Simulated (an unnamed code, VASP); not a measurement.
# P: VASP beside the unnamed code

File INCAR:

```
ALGO = Normal
DIPOL = 0.5 0.5 0.385
EDIFF = 1E-6
ENCUT = 520
GGA = PE
IDIPOL = 3
ISIF = 2
ISMEAR = 0
IVDW = 12
LASPH = True
LCHARG = False
LDIPOL = True
LREAL = False
LWAVE = False
NBANDS = 30
NELM = 60
PREC = Accurate
SIGMA = 0.05
```

KPOINTS

```
k-points
0
Gamma
  8 6 1
```

Contents of POSCAR:

```
P
1.0
    3.2961869271      0.0000000000      0.0000000000
    0.0000000000      4.4391555608      0.0000000000
    0.0000000000      0.0000000000     21.7461973993
P
8
Direct
    0.5000000000      0.9174951521      0.2069327302
    0.0000000000      0.5825048479      0.2069327302
    0.5000000000      0.0825048479      0.3045635326
    0.0000000000      0.4174951521      0.3045635326
    0.8750000000      0.4575048479      0.4645915106
    0.3750000000      0.1225145437      0.4645915106
    0.8750000000     -0.3774854563      0.5622223129
    0.3750000000     -0.0424951521      0.5622223129
```

Input for the unnamed code:

```yaml
crystal:
  lattice:
    - [3.2961869271, 0.0, 0.0]
    - [0.0, 4.4391555608, 0.0]
    - [0.0, 0.0, 21.7461973993]
  atoms:
    - { symbol: P, position: [0.5, 0.9174951521, 0.2069327302] }
    - { symbol: P, position: [0.0, 0.5825048479, 0.2069327302] }
    - { symbol: P, position: [0.5, 0.0825048479, 0.3045635326] }
    - { symbol: P, position: [0.0, 0.4174951521, 0.3045635326] }
    - { symbol: P, position: [0.875, 0.4575048479, 0.4645915106] }
    - { symbol: P, position: [0.375, 0.1225145437, 0.4645915106] }
    - { symbol: P, position: [0.875, -0.3774854563, 0.5622223129] }
    - { symbol: P, position: [0.375, -0.0424951521, 0.5622223129] }
basis:
  ecutwfc: 420
kpoints:
  mp_grid: { grid: [8, 6, 1] }
hamiltonian:
  xc: pbe
  dispersion: d3bj
scf:
  occupations: { method: gaussian, width: 0.05 }
output:
  forces: true
  eigenvalues: true
efield:
  axis: 3
  dipole_correction: true
  ramp_width: 0.04
```

Alike in both runs: task single point; functional PBE; dispersion D3(BJ); k mesh 8 × 6 × 1; occupations gaussian, width 0.05 eV; no spin polarisation.

|  | VASP | unnamed code |
| --- | --- | --- |
| version | VASP 6.6.1 | unnamed code |
| potentials or method | VASP PAW PBE potentials, release 64 (P) | scalar-relativistic, plane waves, PAW |
| plane-wave cutoff (eV) | 520 | 420 |
| valence electrons in the cell | 40 | 40 |

|  | VASP | unnamed code | unnamed code less VASP |
| --- | --- | --- | --- |
| gap on the k mesh at the Fermi level (eV) | 0.11 | 0.10 | -0.009 |
| least direct gap on the mesh (eV) | 0.11 | 0.12 | +0.003 |
| rms of the force components (eV/Å) | 0.033 | 0.038 | +0.0055 |

Atom by atom the forces differ by 0.032 eV/Å (rms over components).

Time and hardware:

|  | VASP | unnamed code |
| --- | --- | --- |
| wall time | not given | 21 s |
| run on | 1 core | 1 thread |
| processor | Intel Xeon 6975P-C (Granite Rapids) | Arm Neoverse V1 |
| launch command | `mpirun -np 1 vasp_std > vasp.out` | `dft run input.yaml --threads 1 --pin off --max-ram 3072MiB --backend cpu --events-out ev --progress --plain --runs-dir out` |

Each time is that of a single run on a shared host, so it is rough. A time includes anything else that the run computed. The unnamed code was a development build.
